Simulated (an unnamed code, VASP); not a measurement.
## PdPt3S8: VASP beside the unnamed code

```
Pd Pt S
1.0
     3.57234    0.00000    0.00000
    -1.78617    3.09374    0.00000
     0.00000    0.00000   25.85166
Pd Pt S
1 3 8
Direct
  0.00000 0.00000 0.00000
  0.00000 0.00000 0.24838
  0.00000 0.00000 0.50000
  0.00000 0.00000 0.75162
  0.66667 0.33333 0.20080
  0.66667 0.33333 0.45242
  0.66667 0.33333 0.70404
  0.66667 0.33333 0.95244
  0.33333 0.66667 0.04756
  0.33333 0.66667 0.29596
  0.33333 0.66667 0.54758
  0.33333 0.66667 0.79920
```

Alike in both runs: task relaxation of cell and atoms; functional PBE; k mesh 12 × 12 × 1; occupations gaussian, width 0.02 eV; no spin polarisation.

```csv
,VASP,unnamed code
version,VASP 6.6.1,unnamed code
potentials or method,"VASP PAW PBE potentials, release 64 (Pd, Pt, S)","scalar-relativistic, plane waves, PAW"
plane-wave cutoff (eV),600,420
valence electrons in the cell,88,120
```

```csv
,VASP,unnamed code,unnamed code less VASP
"gap on the k mesh at the Fermi level, each at its own relaxed structure (eV)",1.10,1.10,-0.003
relaxed volume (Å³/atom),23.75,23.81,+0.062
relaxed length of the cell vector where the two differ most in proportion (Å),3.569,3.572,+0.0036
```

VASP's potentials hold 88 valence electrons a cell and the unnamed code's 120, so a difference there can come from the potentials and not from the codes.

Spin-orbit coupling is off throughout.

Cost of the runs:

- unnamed code: 61 s of wall time on 1 thread of an Intel Xeon at 2.7 GHz, started by `dft run input.yaml --threads 1 --pin off --max-ram 2560MiB --backend cpu --events-out ev --progress --plain --runs-dir out`.

Each time is that of a single run on a host shared with other jobs, which can slow it. The unnamed code's time covers its whole relaxation, of 2 steps. The unnamed code was a development build. These times show the scale of the cost.
